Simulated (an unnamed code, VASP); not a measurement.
Two plane-wave programs on C

Contents of INCAR:

```
ALGO     = Normal         # electronic algorithm
EDIFF    = 1E-6           # SCF threshold, eV
ENCUT    = 520            # plane-wave cutoff, eV
GGA      = PS             # functional
ISIF     = 2              # what is computed and relaxed
ISMEAR   = 0              # smearing method
LASPH    = True           # aspherical terms in the spheres
LCHARG   = False          # write CHGCAR
LREAL    = False          # projectors in reciprocal space
LWAVE    = False          # write WAVECAR
NBANDS   = 16             # bands
NELM     = 80             # most SCF steps
PREC     = Accurate       # precision mode
SIGMA    = 0.15           # smearing width, eV
```

KPOINTS

```
k-points
0
Gamma
  18 18 6
```

POSCAR

```
C
1.0
    1.1434113954     -2.0296566851      0.0000000000
    1.1434113954      2.0296566851      0.0000000000
    0.0000000000      0.0000000000      7.3778182888
C
4
Direct
    0.0833216498      0.9166783502      0.7498439858
    0.5833216498      0.4166783502      0.2501560142
    0.9166783502      0.0833216498      0.2501560142
    0.4166783502      0.5833216498      0.7498439858
```

Input for the unnamed code:

```yaml
crystal:
  lattice:
    - [1.1434113954, -2.0296566851, 0.0]
    - [1.1434113954, 2.0296566851, 0.0]
    - [0.0, 0.0, 7.3778182888]
  atoms:
    - { symbol: C, position: [0.0833216498, 0.9166783502, 0.7498439858] }
    - { symbol: C, position: [0.5833216498, 0.4166783502, 0.2501560142] }
    - { symbol: C, position: [0.9166783502, 0.0833216498, 0.2501560142] }
    - { symbol: C, position: [0.4166783502, 0.5833216498, 0.7498439858] }
basis:
  ecutwfc: 520.0
kpoints:
  mp_grid: { grid: [18, 18, 6] }
hamiltonian:
  xc: pbesol
  pseudopotentials: { kind: paw, paw: { folder: soft_1 } }
scf:
  occupations: { method: gaussian, width: 0.15 }
output:
  forces: true
  stress: true
  eigenvalues: true
```

Change from the starting cell: normal strain along x -0.0700, normal strain along y -0.0467.

Alike in both runs: task single point; functional PBEsol; k mesh 18 × 18 × 6; occupations gaussian, width 0.15 eV; no spin polarisation.

|  | VASP | unnamed code |
| --- | --- | --- |
| version | VASP 6.6.1 | unnamed code |
| potentials or method | VASP PAW PBE potentials, release 64 (C) | scalar-relativistic, plane waves, PAW |
| plane-wave cutoff (eV) | 520 | 520 |
| valence electrons in the cell | 16 | 16 |

|  | VASP | unnamed code | unnamed code less VASP |
| --- | --- | --- | --- |
| gap on the k mesh at the Fermi level (eV) | none | none | - |
| pressure (GPa) | 60.4 | 59.7 | -0.78 |
| traceless stress, the component that is largest in VASP (GPa) | -60.60 | -59.72 | +0.878 |
| rms of the force components (eV/Å) | 0.418 | 0.415 | -0.0034 |

VASP's potentials were made for PBE, not for PBEsol, and the unnamed code warns of the same on its side. Atom by atom the forces differ by 0.003 eV/Å (rms over components). A gap of «none» marks a metal or a gap that the smearing closes. Both programs put the cell under a high pressure, so it lies far from rest at this level.

Noted on VASP's run: the cell as given lies far from equilibrium.

How long it took:

- unnamed code: 12 s of wall time on 2 threads of an Arm Neoverse N1, started by `dft run input.yaml --threads 2 --pin off --max-ram 4096MiB --backend cpu --events-out ev --progress --plain --runs-dir out`.

Each time is that of a single run on a host shared with other jobs, which can slow it. A time includes anything else that the run computed. The unnamed code was a development build.
